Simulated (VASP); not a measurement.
# Si3Sn4 (F-43m) in VASP: single point with PBE

Aim: the single point of Si3Sn4 with PBE.

Program: VASP 6.6.1. These are calculated values, not measurements. Logs are shortened: lines on timing, memory, paths and dates and some standing lists are left out, and cuts for length are marked.

## 1. The cell of the first run

The structure is cubic, space group F-43m (No. 216). Conventional cell: a = 9.870 Å, b = 9.870 Å, c = 9.870 Å, α = 90.00°, β = 90.00°, γ = 90.00°. Si (site symmetry -43m) has 12 Sn at 4.05 Å and 10 Si at 4.27 to 4.93 Å within 5.3 Å. Within 3.3 Å of Si (site symmetry -43m) lie 4 Sn at 2.48 Å. Within 5.5 Å of Si (site symmetry -43m) lie 12 Sn at 4.16 Å and 8 Si at 4.27 Å. Sn (site symmetry 3m) has 1 Si at 2.48 Å and 3 Sn at 2.94 Å within 3.3 Å.

The cell was generated, and may not be a known phase.

## 2. Single point, PBE

INCAR

```
  PREC = Accurate
  ENCUT = 500
  EDIFF = 1E-6
  ISMEAR = 0
  SIGMA = 0.2
  LREAL = False
  LASPH = True
  NELM = 120
  ALGO = Normal
  ISIF = 2
  LWAVE = False
  LCHARG = False
  GGA = PE
  NBANDS = 43
  GGA_COMPAT = False
```

KPOINTS

```
Automatic mesh
0
Gamma
  3 3 3
```

POSCAR

```
Si3Sn4
1.0
    0.0000000000      4.9347634722      4.9347634722
    4.9347634722      0.0000000000      4.9347634722
    4.9347634722      4.9347634722      0.0000000000
Si Sn
3 4
Direct
    0.7500000000      0.7500000000      0.7500000000
    0.2500000000      0.2500000000      0.2500000000
    0.5000000000      0.5000000000      0.5000000000
    0.1051884880      0.1051884880      0.1051884880
    0.1051884880      0.1051884880      0.6844345359
    0.1051884880      0.6844345359      0.1051884880
    0.6844345359      0.1051884880      0.1051884880
```

Potentials or basis: VASP PAW PBE potentials, release 64 (Si, Sn_d).

Launch:

```sh
cat potpaw_PBE.64/Si/POTCAR potpaw_PBE.64/Sn_d/POTCAR > POTCAR
mpirun -np 1 vasp_std > vasp.out
```

OUTCAR:

```text
PREC = Accurate
   ENCUT = 500
   EDIFF = 1E-6
   ISMEAR = 0
   LREAL = False
   LASPH = True
   NELM = 120
   ISIF = 2
   GGA = PE

 ion  position               nearest neighbor table
   1  0.750  0.750  0.750-
   2  0.250  0.250  0.250-   5 2.48   6 2.48   7 2.48   4 2.48
   3  0.500  0.500  0.500-
   4  0.105  0.105  0.105-   2 2.48   5 2.94   6 2.94   7 2.94
   5  0.105  0.105  0.684-   2 2.48   4 2.94   6 2.94   7 2.94
   6  0.105  0.684  0.105-   2 2.48   4 2.94   5 2.94   7 2.94
   7  0.684  0.105  0.105-   2 2.48   4 2.94   5 2.94   6 2.94

  LATTYP: Found a face centered cubic cell.
 ALAT       =     9.8695269444

  Lattice vectors:

 A1 = (   0.0000000000,   4.9347634722,   4.9347634722)
 A2 = (   4.9347634722,   0.0000000000,   4.9347634722)
 A3 = (   4.9347634722,   4.9347634722,   0.0000000000)

Analysis of symmetry for initial positions (statically):
=====================================================================
 Subroutine PRICEL returns:
 Original cell was already a primitive cell.

 Routine SETGRP: Setting up the symmetry group for a
 face centered cubic supercell.

 Subroutine GETGRP returns: Found 24 space group operations
 (whereof 24 operations were pure point group operations)
 out of a pool of 48 trial point group operations.

The static configuration has the point symmetry T_d .

Analysis of symmetry for dynamics (positions and initial velocities):
=====================================================================
 Subroutine PRICEL returns:
 Original cell was already a primitive cell.

 Routine SETGRP: Setting up the symmetry group for a
 face centered cubic supercell.

 Subroutine GETGRP returns: Found 24 space group operations
 (whereof 24 operations were pure point group operations)
 out of a pool of 48 trial point group operations.

The dynamic configuration has the point symmetry T_d .

 Subroutine INISYM returns: Found 24 space group operations
 (whereof 24 operations are pure point group operations),
 and found     1 'primitive' translations

----------------------------------------------------------------------------------------

                                     Primitive cell

  volume of cell :     240.3416

  direct lattice vectors                    reciprocal lattice vectors
     0.000000000  4.934763472  4.934763472    -0.101321979  0.101321979  0.101321979
     4.934763472  0.000000000  4.934763472     0.101321979 -0.101321979  0.101321979
     4.934763472  4.934763472  0.000000000     0.101321979  0.101321979 -0.101321979

  length of vectors
     6.978809429  6.978809429  6.978809429     0.175494815  0.175494815  0.175494815

  position of ions in fractional coordinates (direct lattice)
     0.750000000  0.750000000  0.750000000
     0.250000000  0.250000000  0.250000000
     0.500000000  0.500000000  0.500000000
     0.105188488  0.105188488  0.105188488
     0.105188488  0.105188488  0.684434536
     0.105188488  0.684434536  0.105188488
     0.684434536  0.105188488  0.105188488

  ion indices of the primitive-cell ions
   primitive index   ion index
                 1           1
                 2           2
                 3           3
                 4           4
                 5           5
                 6           6
                 7           7

----------------------------------------------------------------------------------------

 KPOINTS: Automatic mesh

Automatic generation of k-mesh.
 Grid dimensions read from file:
 generate k-points for:    3    3    3

 Generating k-lattice:

  Cartesian coordinates                     Fractional coordinates (reciprocal lattice)
    -0.033773993  0.033773993  0.033773993     0.333333333  0.000000000  0.000000000
     0.033773993 -0.033773993  0.033773993     0.000000000  0.333333333  0.000000000
     0.033773993  0.033773993 -0.033773993     0.000000000  0.000000000  0.333333333

  Length of vectors
     0.058498272  0.058498272  0.058498272

  Shift w.r.t. Gamma in fractional coordinates (k-lattice)
     0.000000000  0.000000000  0.000000000

 Subroutine IBZKPT returns following result:
 ===========================================

 Found      4 irreducible k-points:

 Following reciprocal coordinates:
            Coordinates               Weight
  0.000000  0.000000  0.000000      1.000000
  0.333333  0.000000  0.000000      8.000000
  0.333333  0.333333  0.000000      6.000000
 -0.333333  0.333333  0.000000     12.000000
   k-points           NKPTS =      4   k-points in BZ     NKDIM =      4   number of bands    NBANDS=     43
   number of dos      NEDOS =    301   number of ions     NIONS =      7
   total plane-waves  NPLWV = 157464
   dimension x,y,z NGX =    54 NGY =   54 NGZ =   54
   dimension x,y,z NGXF=   108 NGYF=  108 NGZF=  108
   ions per type =               3   4
   NGX,Y,Z   is equivalent  to a cutoff of  12.86, 12.86, 12.86 a.u.
   NGXF,Y,Z  is equivalent  to a cutoff of  25.73, 25.73, 25.73 a.u.
 SYSTEM =  unknown system
   PREC   = accura    normal or accurate (medium, high low for compatibility)
   ISTART =      0    job   : 0-new  1-cont  2-samecut
   ICHARG =      2    charge: 1-file 2-atom 10-const
   ISPIN  =      1    spin polarized calculation?
   LNONCOLLINEAR =      F non collinear calculations
   LSORBIT =      F    spin-orbit coupling
   LASPH  =      T    aspherical Exc in radial PAW
   ENCUT  =  500.0 eV  36.75 Ry    6.06 a.u.  12.72 12.72 12.72*2*pi/ulx,y,z
   NELM   =    120;   NELMIN=  2; NELMDL= -5     # of ELM steps
   EDIFF  = 0.1E-05   stopping-criterion for ELM
   LREAL  =      F    real-space projection
   EDIFFG = 0.1E-04   stopping-criterion for IOM
   NSW    =      0    number of steps for IOM
   IBRION =     -1    ionic relax: 0-MD 1-quasi-New 2-CG
   NFREE  =      0    steps in history (QN), initial steepest desc. (CG)
   ISIF   =      2    stress and relaxation
   ISYM   =      2    0-nonsym 1-usesym 2-fastsym
   POTIM  = 0.5000    time-step for ionic-motion
   TEBEG  =    0.0;   TEEND  =   0.0 temperature during run
   PSTRESS=    0.0 pullay stress
   NELECT =      68.0000    total number of electrons
   NUPDOWN=      -1.0000    fix difference up-down
   EMIN   =  10.00;   EMAX   =-10.00  energy-range for DOS
   EFERMI =   0.00;   METHOD = LEGACY
   ISMEAR =     0;   SIGMA  =   0.20  broadening in eV -4-tet -1-fermi 0-gaus
   EFERMI_NEDOS =   21; number of points for ismear=-14 and -15
   IALGO  =     38    algorithm
   IMIX   =      4    mixing-type and parameters
     AMIX     =   0.40;   BMIX     =  1.00
     AMIX_MAG =   1.60;   BMIX_MAG =  1.00
  volume/ion in A,a.u.               =      34.33       231.70
  Fermi-wavevector in a.u.,A,eV,Ry     =   1.074735  2.030955 15.715487  1.155056
  Thomas-Fermi vector in A             =   2.210572
   LORBIT       =      0    0 simple, 1 ext, 2 COOP (PROOUT), +10 PAW based schemes
   GGA     = PE    functional components
   LHFCALC =     F    Hartree Fock is set to
   AEXX    =    0.0000 exact exchange contribution
   IVDW    =     0    specifies the selected vdW correction
   LEPSILON=     F    determine dielectric tensor
   LRPA    =     F    only Hartree local field effects (RPA)
 non-spin polarized calculation
 Gauss-broadening in eV      SIGMA  =   0.20
  energy-cutoff  :      500.00
  volume of cell :      240.34
 maximum number of plane-waves:      6108
 NGX is ok and might be reduce to    54

 number of electron      68.0000010 magnetization

 Free energy of the ion-electron system (eV)
  ---------------------------------------------------
  ext. energy  EPLUGINS =         0.00000000
  ---------------------------------------------------
  free energy    TOTEN  =       -22.72037893 eV

  energy without entropy =      -22.63030378  energy(sigma->0) =      -22.67534135

 E-fermi :   4.0501     XC(G=0):  -8.4968

 val. band max:        3.9018430274   @ k =  -0.3333   0.3333   0.0000
 cond. band min:       4.1813429042   @ k =   0.3333   0.0000   0.0000
 fundamental gap:      0.2794998768
 Fermi energy:         4.0501346564

 k-point     1 :       0.0000    0.0000    0.0000
  band No.  band energies     occupation
      1     -17.9036      2.00000
      2     -17.7709      2.00000
      3     -17.7709      2.00000
      4     -17.7709      2.00000
      5     -17.7702      2.00000
      6     -17.7702      2.00000
[... 35 lines left out ...]
     42       7.9708      0.00000
     43       8.0891      0.00000

 k-point     2 :       0.3333    0.0000    0.0000
  band No.  band energies     occupation
      1     -17.8872      2.00000
      2     -17.7697      2.00000
      3     -17.7697      2.00000
      4     -17.7668      2.00000
      5     -17.7584      2.00000
      6     -17.7584      2.00000
[... 35 lines left out ...]
     42       7.3088      0.00000
     43       7.5141      0.00000

 k-point     3 :       0.3333    0.3333    0.0000
  band No.  band energies     occupation
      1     -17.8809      2.00000
      2     -17.7712      2.00000
      3     -17.7673      2.00000
      4     -17.7591      2.00000
      5     -17.7580      2.00000
      6     -17.7580      2.00000
[... 35 lines left out ...]
     42       6.1488      0.00000
     43       7.7592      0.00000

 k-point     4 :      -0.3333    0.3333    0.0000
  band No.  band energies     occupation
      1     -17.8745      2.00000
      2     -17.7687      2.00000
      3     -17.7602      2.00000
      4     -17.7597      2.00000
      5     -17.7593      2.00000
      6     -17.7562      2.00000
[... 35 lines left out ...]
     42       5.6892      0.00000
     43       6.2027      0.00000

------------------------ aborting loop because EDIFF is reached ----------------------------------------

  FORCE on cell =-STRESS in cart. coord.  units (eV):
  Direction    XX          YY          ZZ          XY          YZ          ZX
  --------------------------------------------------------------------------------------
  -------------------------------------------------------------------------------------
  Total        0.5422391      0.5422391      0.5422391      0.0000000     -0.0000000     -0.0000000
  in kB        3.6147009      3.6147009      3.6147009      0.0000000     -0.0000000     -0.0000000
  external PRESSURE =       3.6147009 kB  Pullay stress =       0.0000000 kB

 VOLUME and BASIS-vectors are now :
 -----------------------------------------------------------------------------
  energy-cutoff  :      500.00
  volume of cell :      240.34
      direct lattice vectors                 reciprocal lattice vectors
     0.000000000  4.934763472  4.934763472    -0.101321979  0.101321979  0.101321979
     4.934763472  0.000000000  4.934763472     0.101321979 -0.101321979  0.101321979
     4.934763472  4.934763472  0.000000000     0.101321979  0.101321979 -0.101321979

 POSITION                                       TOTAL-FORCE (eV/Angst)
 -----------------------------------------------------------------------------------
      7.40215      7.40215      7.40215        -0.000000     -0.000000     -0.000000
      2.46738      2.46738      2.46738        -0.000000     -0.000000     -0.000000
      4.93476      4.93476      4.93476        -0.000000     -0.000000     -0.000000
      1.03816      1.03816      1.03816        -0.002306     -0.002306     -0.002306
      3.89660      3.89660      1.03816         0.002306      0.002306     -0.002306
      3.89660      1.03816      3.89660         0.002306     -0.002306      0.002306
      1.03816      3.89660      3.89660        -0.002306      0.002306      0.002306
 -----------------------------------------------------------------------------------
    total drift:                               -0.000000     -0.000000     -0.000000

  FREE ENERGIE OF THE ION-ELECTRON SYSTEM (eV)
  ---------------------------------------------------
  free  energy   TOTEN  =       -22.7203789306 eV

  energy  without entropy=      -22.6303037766  energy(sigma->0) =      -22.67534135
```

Wall time 93 s (1 thread of Intel Xeon (Emerald Rapids), shared host); peak memory 0.38 GiB.

Results:

- Free energy: -22.7204 eV
- Pressure: 0.4 GPa
- Largest force: 0.004 eV/Å
- Band gap on the k mesh: zero (bands 34 and 35 overlap by 0.80 eV)

Forces in eV/Å, atoms in the order of the input:
```
Si   0.000  0.000  0.000
Si   0.000  0.000  0.000
Si   0.000  0.000  0.000
Sn  -0.002 -0.002 -0.002
Sn   0.002  0.002 -0.002
Sn   0.002 -0.002  0.002
Sn  -0.002  0.002  0.002
```

Caveat: the k points lie up to 0.37 Å⁻¹ apart, too coarse for converged energies and pressures of a metal; semilocal functionals underestimate gaps, and a narrow one can read as zero; spin-orbit coupling is left out, which moves the levels of the heavy elements.

The gap in the log of VASP goes by the Fermi energy; the results here count the filled bands.